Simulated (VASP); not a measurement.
The system is MgCd3Te4.

```
Mg Cd Te
1.0
     4.66058    0.00000    0.00000
    -2.33029    4.03618    0.00000
     0.00000    0.00000   15.23766
Mg Cd Te
1 3 4
Direct
  0.33333 0.66667 0.49728
  0.33333 0.66667 0.99894
  0.66667 0.33333 0.25137
  0.66667 0.33333 0.74716
  0.33333 0.66667 0.18732
  0.33333 0.66667 0.68291
  0.66667 0.33333 0.43967
  0.66667 0.33333 0.93537
```

Base run:

- Program: VASP 6.6.1
- Functional: LDA
- Potentials or basis: VASP PAW LDA potentials, release 64 (Mg, Cd, Te)
- Cutoff: 600 eV
- k mesh: 6 × 6 × 2
- Occupations: gaussian, width 0.02 eV
- Spin: no spin polarisation

Its results: band gap on the k mesh 0.69 eV; pressure -3.1 GPa; largest force 0.143 eV/Å.

Q: The run is repeated on the same cell with these changes: functional from LDA to r2SCAN; potentials or basis from VASP PAW LDA potentials, release 64 (Mg, Cd, Te) to VASP PAW PBE potentials, release 64 (Mg, Cd, Te); cutoff from 600 eV to 660 eV. What comes out?

A: Band gap on the k mesh 1.41 eV; pressure -0.9 GPa; largest force 0.010 eV/Å.

Caveats: spin-orbit coupling is left out, which moves the levels of the heavy elements; the cell stands under tension (at least some runs); semilocal functionals underestimate gaps, and a narrow one can read as zero (at least some runs); the PAW data sets were made with another functional, which shifts forces and pressure a little (at least some runs).

Wall times with 8 atoms in the input: LDA single point, 3.9 min; r2SCAN single point, 15 min. They ran on one MPI rank of virtual AMD Turin. Launch command: `mpirun -np 1 vasp_std > vasp.out`. Each time covers all that its run computed. The hosts were shared with other jobs, which can slow a run.
